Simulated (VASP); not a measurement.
# TiC (Fm-3m) in VASP: notebook

TiC is run at these levels: LDA; tasks: single point.

Program: VASP 6.6.1. These are calculated values, not measurements. Logs are shortened: lines on timing, memory, paths and dates and some standing lists are left out, and cuts for length are marked.

**1. The cell of the first run**

The structure is cubic, space group Fm-3m (No. 225). Conventional cell: a = 4.261 Å, b = 4.261 Å, c = 4.261 Å, α = 90.00°, β = 90.00°, γ = 90.00°. Ti (site symmetry m-3m) has 6 C at 2.13 Å within 2.8 Å. Within 2.8 Å of C (site symmetry m-3m) lie 6 Ti at 2.13 Å.

**2. Single point, LDA**

Contents of POSCAR:

```
TiC
1.0
    0.0000000000      2.1303901220      2.1303901220
    2.1303901220      0.0000000000      2.1303901220
    2.1303901220      2.1303901220      0.0000000000
Ti C
1 1
Direct
    0.0000000000      0.0000000000      0.0000000000
    0.5000000000      0.5000000000      0.5000000000
```

Contents of INCAR.step1:

```
PREC = Accurate
ENCUT = 520
EDIFF = 1E-6
ISMEAR = 0
SIGMA = 0.1
LREAL = F
LASPH = T
NELM = 120
ALGO = Normal
ISIF = 2
LWAVE = F
LCHARG = T
LMAXMIX = 4
GGA = CA
NBANDS = 15
GGA_COMPAT = F
NEDOS = 2001
LORBIT = 11
```

Contents of KPOINTS.step1:

```
regular mesh
0
Gamma
  16 16 16
```

Contents of INCAR.step2:

```
PREC = Accurate
ENCUT = 520
EDIFF = 1E-6
ISMEAR = -5
SIGMA = 0.1
LREAL = F
LASPH = T
NELM = 120
ALGO = Normal
ISIF = 2
LWAVE = F
LCHARG = F
LMAXMIX = 4
GGA = CA
LORBIT = 10
NBANDS = 15
NEDOS = 2001
ICHARG = 11
GGA_COMPAT = F
```

Contents of KPOINTS.step2:

```
regular mesh
0
Gamma
  24 24 24
```

Potentials or basis: VASP PAW LDA potentials, release 64 (Ti_sv, C).

Command:

```
$ cat potpaw_LDA.64/Ti_sv/POTCAR potpaw_LDA.64/C/POTCAR > POTCAR
$ cp INCAR.step1 INCAR
$ cp KPOINTS.step1 KPOINTS
$ mpirun -np 1 vasp_std > vasp.out
$ cp INCAR.step2 INCAR
$ cp KPOINTS.step2 KPOINTS
$ mpirun -np 1 vasp_std > vasp.out
```

OUTCAR:

```text
PREC = Accurate
   ENCUT = 520
   EDIFF = 1E-6
   ISMEAR = -5
   LREAL = F
   LASPH = T
   NELM = 120
   ISIF = 2
   GGA = CA
   LORBIT = 10
   ICHARG = 11

 ion  position               nearest neighbor table
   1  0.000  0.000  0.000-   2 2.13   2 2.13   2 2.13   2 2.13   2 2.13   2 2.13
   2  0.500  0.500  0.500-   1 2.13   1 2.13   1 2.13   1 2.13   1 2.13   1 2.13

  LATTYP: Found a face centered cubic cell.
 ALAT       =     4.2607802440

  Lattice vectors:

 A1 = (   0.0000000000,   2.1303901220,   2.1303901220)
 A2 = (   2.1303901220,   0.0000000000,   2.1303901220)
 A3 = (   2.1303901220,   2.1303901220,   0.0000000000)

Analysis of symmetry for initial positions (statically):
=====================================================================
 Subroutine PRICEL returns:
 Original cell was already a primitive cell.

 Routine SETGRP: Setting up the symmetry group for a
 face centered cubic supercell.

 Subroutine GETGRP returns: Found 48 space group operations
 (whereof 48 operations were pure point group operations)
 out of a pool of 48 trial point group operations.

The static configuration has the point symmetry O_h .

Analysis of symmetry for dynamics (positions and initial velocities):
=====================================================================
 Subroutine PRICEL returns:
 Original cell was already a primitive cell.

 Routine SETGRP: Setting up the symmetry group for a
 face centered cubic supercell.

 Subroutine GETGRP returns: Found 48 space group operations
 (whereof 48 operations were pure point group operations)
 out of a pool of 48 trial point group operations.

The dynamic configuration has the point symmetry O_h .

 Subroutine INISYM returns: Found 48 space group operations
 (whereof 48 operations are pure point group operations),
 and found     1 'primitive' translations

----------------------------------------------------------------------------------------

                                     Primitive cell

  volume of cell :      19.3378

  direct lattice vectors                    reciprocal lattice vectors
     0.000000000  2.130390122  2.130390122    -0.234698798  0.234698798  0.234698798
     2.130390122  0.000000000  2.130390122     0.234698798 -0.234698798  0.234698798
     2.130390122  2.130390122  0.000000000     0.234698798  0.234698798 -0.234698798

  length of vectors
     3.012826604  3.012826604  3.012826604     0.406510242  0.406510242  0.406510242

  position of ions in fractional coordinates (direct lattice)
     0.000000000  0.000000000  0.000000000
     0.500000000  0.500000000  0.500000000

  ion indices of the primitive-cell ions
   primitive index   ion index
                 1           1
                 2           2

----------------------------------------------------------------------------------------

 KPOINTS: regular mesh

Automatic generation of k-mesh.
 Grid dimensions read from file:
 generate k-points for:   24   24   24

 Generating k-lattice:

  Cartesian coordinates                     Fractional coordinates (reciprocal lattice)
    -0.009779117  0.009779117  0.009779117     0.041666667  0.000000000  0.000000000
     0.009779117 -0.009779117  0.009779117     0.000000000  0.041666667  0.000000000
     0.009779117  0.009779117 -0.009779117     0.000000000  0.000000000  0.041666667

  Length of vectors
     0.016937927  0.016937927  0.016937927

  Shift w.r.t. Gamma in fractional coordinates (k-lattice)
     0.000000000  0.000000000  0.000000000

 TETIRR: Found   1864 inequivalent tetrahedra from    82944

 Subroutine IBZKPT returns following result:
 ===========================================

 Found    413 irreducible k-points:

 Following reciprocal coordinates:
            Coordinates               Weight
  0.000000  0.000000  0.000000      1.000000
  0.041667  0.000000  0.000000      8.000000
  0.083333  0.000000  0.000000      8.000000
  0.125000  0.000000  0.000000      8.000000
  0.166667  0.000000  0.000000      8.000000
  0.208333  0.000000  0.000000      8.000000
[... 16 lines left out ...]
  0.416667  0.041667  0.000000     24.000000
  0.458333  0.041667  0.000000     24.000000
 [... further k-points ...]
   k-points           NKPTS =    413   k-points in BZ     NKDIM =    413   number of bands    NBANDS=     15
   number of dos      NEDOS =   2001   number of ions     NIONS =      2
   total plane-waves  NPLWV =  13824
   dimension x,y,z NGX =    24 NGY =   24 NGZ =   24
   dimension x,y,z NGXF=    48 NGYF=   48 NGZF=   48
   ions per type =               1   1
   NGX,Y,Z   is equivalent  to a cutoff of  13.24, 13.24, 13.24 a.u.
   NGXF,Y,Z  is equivalent  to a cutoff of  26.49, 26.49, 26.49 a.u.
 SYSTEM =  unknown system
   PREC   = accura    normal or accurate (medium, high low for compatibility)
   ISTART =      0    job   : 0-new  1-cont  2-samecut
   ICHARG =     11    charge: 1-file 2-atom 10-const
   ISPIN  =      1    spin polarized calculation?
   LNONCOLLINEAR =      F non collinear calculations
   LSORBIT =      F    spin-orbit coupling
   LASPH  =      T    aspherical Exc in radial PAW
   ENCUT  =  520.0 eV  38.22 Ry    6.18 a.u.   5.60  5.60  5.60*2*pi/ulx,y,z
   NELM   =    120;   NELMIN=  2; NELMDL=  0     # of ELM steps
   EDIFF  = 0.1E-05   stopping-criterion for ELM
   LREAL  =      F    real-space projection
   EDIFFG = 0.1E-04   stopping-criterion for IOM
   NSW    =      0    number of steps for IOM
   IBRION =     -1    ionic relax: 0-MD 1-quasi-New 2-CG
   NFREE  =      0    steps in history (QN), initial steepest desc. (CG)
   ISIF   =      2    stress and relaxation
   ISYM   =      2    0-nonsym 1-usesym 2-fastsym
   POTIM  = 0.5000    time-step for ionic-motion
   TEBEG  =    0.0;   TEEND  =   0.0 temperature during run
   PSTRESS=    0.0 pullay stress
   NELECT =      16.0000    total number of electrons
   NUPDOWN=      -1.0000    fix difference up-down
   EMIN   =  10.00;   EMAX   =-10.00  energy-range for DOS
   EFERMI =   0.00;   METHOD = LEGACY
   ISMEAR =    -5;   SIGMA  =   0.10  broadening in eV -4-tet -1-fermi 0-gaus
   EFERMI_NEDOS =   21; number of points for ismear=-14 and -15
   IALGO  =     38    algorithm
   IMIX   =      4    mixing-type and parameters
     AMIX     =   0.40;   BMIX     =  1.00
     AMIX_MAG =   1.60;   BMIX_MAG =  1.00
  volume/ion in A,a.u.               =       9.67        65.25
  Fermi-wavevector in a.u.,A,eV,Ry     =   1.536900  2.904320 32.137811  2.362062
  Thomas-Fermi vector in A             =   2.643484
   LORBIT       =     10    0 simple, 1 ext, 2 COOP (PROOUT), +10 PAW based schemes
   GGA     = CA    functional components
   LHFCALC =     F    Hartree Fock is set to
   AEXX    =    0.0000 exact exchange contribution
   IVDW    =     0    specifies the selected vdW correction
   LEPSILON=     F    determine dielectric tensor
   LRPA    =     F    only Hartree local field effects (RPA)
 non-spin polarized calculation
 Fermi weights with tetrahedron method with Bloechl corrections
  energy-cutoff  :      520.00
  volume of cell :       19.34
 maximum number of plane-waves:       544

 number of electron      16.0000003 magnetization

 Free energy of the ion-electron system (eV)
  ---------------------------------------------------
  ext. energy  EPLUGINS =         0.00000000
  ---------------------------------------------------
  free energy    TOTEN  =       -20.53891572 eV

  energy without entropy =      -20.53891572  energy(sigma->0) =      -20.53891572

 E-fermi :   9.8351     XC(G=0): -13.2319

 val. band max:        9.8647663515   @ k =   0.5000   0.5000   0.0000
 cond. band min:       9.7310563607   @ k =   0.1667   0.1667   0.0000
 fundamental gap:     -0.1337099908
 Fermi energy:         9.8350983420

 k-point     1 :       0.0000    0.0000    0.0000
  band No.  band energies     occupation
      1     -45.9105      2.00000
      2     -22.2867      2.00000
      3     -22.2867      2.00000
      4     -22.2867      2.00000
      5      -2.6060      2.00000
      6      10.4750      0.00000
      7      10.4750      0.00000
      8      10.4750      0.00000
      9      11.5797      0.00000
     10      11.5797      0.00000
     11      11.5797      0.00000
     12      11.6466      0.00000
     13      11.6466      0.00000
     14      21.1772      0.00000
     15      24.0732      0.00000

 k-point     2 :       0.0417    0.0000    0.0000
  band No.  band energies     occupation
      1     -45.9089      2.00000
      2     -22.2977      2.00000
      3     -22.2877      2.00000
      4     -22.2877      2.00000
      5      -2.5636      2.00000
      6      10.2555     -0.06855
      7      10.4207      0.00000
      8      10.4207      0.00000
      9      11.0319      0.00000
     10      11.0319      0.00000
     11      11.7097      0.00000
     12      12.3107      0.00000
     13      12.3107      0.00000
     14      21.2445      0.00000
     15      24.1044      0.00000

 k-point     3 :       0.0833    0.0000    0.0000
  band No.  band energies     occupation
      1     -45.9041      2.00000
      2     -22.3299      2.00000
      3     -22.2907      2.00000
      4     -22.2907      2.00000
      5      -2.4379      2.00000
      6       9.7604      1.50738
      7      10.0590      0.19024
      8      10.0590      0.05490
      9      10.8422      0.00000
     10      10.8422      0.00000
     11      11.9495      0.00000
     12      13.0460      0.00000
     13      13.0460      0.00000
     14      21.4293      0.00000
     15      24.1753      0.00000

 k-point     4 :       0.1250    0.0000    0.0000
  band No.  band energies     occupation
      1     -45.8965      2.00000
      2     -22.3808      2.00000
      3     -22.2953      2.00000
      4     -22.2953      2.00000
      5      -2.2324      2.00000
      6       9.1413      2.00000
      7       9.5093      2.04579
      8       9.5093      2.09752
      9      10.9377      0.00000
     10      10.9377      0.00000
     11      12.1822      0.00000
     12      13.7983      0.00000
     13      13.7983      0.00000
     14      21.6759      0.00000
     15      24.2374      0.00000
[... 307 lines left out ...]
 k-point    22 :       0.3750    0.0417    0.0000
  band No.  band energies     occupation
      1     -45.8301      2.00000
      2     -22.7955      2.00000
      3     -22.3429      2.00000
      4     -22.3351      2.00000
      5       0.0458      2.00000
      6       5.1691      2.00000
      7       7.0950      2.00000
      8       7.2555      2.00000
      9      12.2306      0.00000
     10      12.5496      0.00000
     11      13.5530      0.00000
     12      17.2579      0.00000
     13      17.8132      0.00000
     14      19.8984      0.00000
     15      26.0104      0.00000

 k-point    23 :       0.4167    0.0417    0.0000
  band No.  band energies     occupation
      1     -45.8216      2.00000
      2     -22.8475      2.00000
      3     -22.3464      2.00000
      4     -22.3420      2.00000
      5       0.5103      2.00000
      6       4.5805      2.00000
      7       6.9147      2.00000
      8       7.0356      2.00000
      9      12.4994      0.00000
     10      12.7498      0.00000
     11      13.8141      0.00000
     12      17.7406      0.00000
     13      18.1289      0.00000
     14      19.3126      0.00000
     15      25.7147      0.00000

 k-point    24 :       0.4583    0.0417    0.0000
  band No.  band energies     occupation
      1     -45.8157      2.00000
      2     -22.8828      2.00000
      3     -22.3480      2.00000
      4     -22.3475      2.00000
      5       0.9079      2.00000
      6       4.1042      2.00000
      7       6.8055      2.00000
      8       6.8843      2.00000
      9      12.7133      0.00000
     10      12.8746      0.00000
     11      14.0324      0.00000
     12      18.1188      0.00000
     13      18.2381      0.00000
     14      18.9265      0.00000
     15      25.3366      0.00000

 [... further k-points ...]

------------------------ aborting loop because EDIFF is reached ----------------------------------------

  FORCE on cell =-STRESS in cart. coord.  units (eV):
  Direction    XX          YY          ZZ          XY          YZ          ZX
  --------------------------------------------------------------------------------------
  -------------------------------------------------------------------------------------
  Total        0.0757142      0.0757142      0.0757142     -0.0000000      0.0000000     -0.0000000
  in kB        6.2730742      6.2730742      6.2730742     -0.0000000      0.0000000     -0.0000000
  external PRESSURE =       6.2730742 kB  Pullay stress =       0.0000000 kB

 VOLUME and BASIS-vectors are now :
 -----------------------------------------------------------------------------
  energy-cutoff  :      520.00
  volume of cell :       19.34
      direct lattice vectors                 reciprocal lattice vectors
     0.000000000  2.130390122  2.130390122    -0.234698798  0.234698798  0.234698798
     2.130390122  0.000000000  2.130390122     0.234698798 -0.234698798  0.234698798
     2.130390122  2.130390122  0.000000000     0.234698798  0.234698798 -0.234698798

 POSITION                                       TOTAL-FORCE (eV/Angst)
 -----------------------------------------------------------------------------------
      0.00000      0.00000      0.00000        -0.000000     -0.000000      0.000000
      2.13039      2.13039      2.13039         0.000000      0.000000     -0.000000
 -----------------------------------------------------------------------------------
    total drift:                                0.000000     -0.000000     -0.000000

  FREE ENERGIE OF THE ION-ELECTRON SYSTEM (eV)
  ---------------------------------------------------
  free  energy   TOTEN  =       -20.5389157191 eV

  energy  without entropy=      -20.5389157191  energy(sigma->0) =      -20.53891572

 total charge

# of ion       s       p       d       tot
------------------------------------------
    1        2.212   6.276   2.044  10.532
    2        0.893   1.529   0.000   2.422
--------------------------------------------------
tot          3.105   7.805   2.044  12.954
```

It took 56 s on 1 thread of Intel Xeon 8481C, shared host; peak memory 0.23 GiB.

What came out:

- Valence electrons inside the program's atomic spheres: Ti 10.53; C 2.42

(Continued in part 2 of 2.)
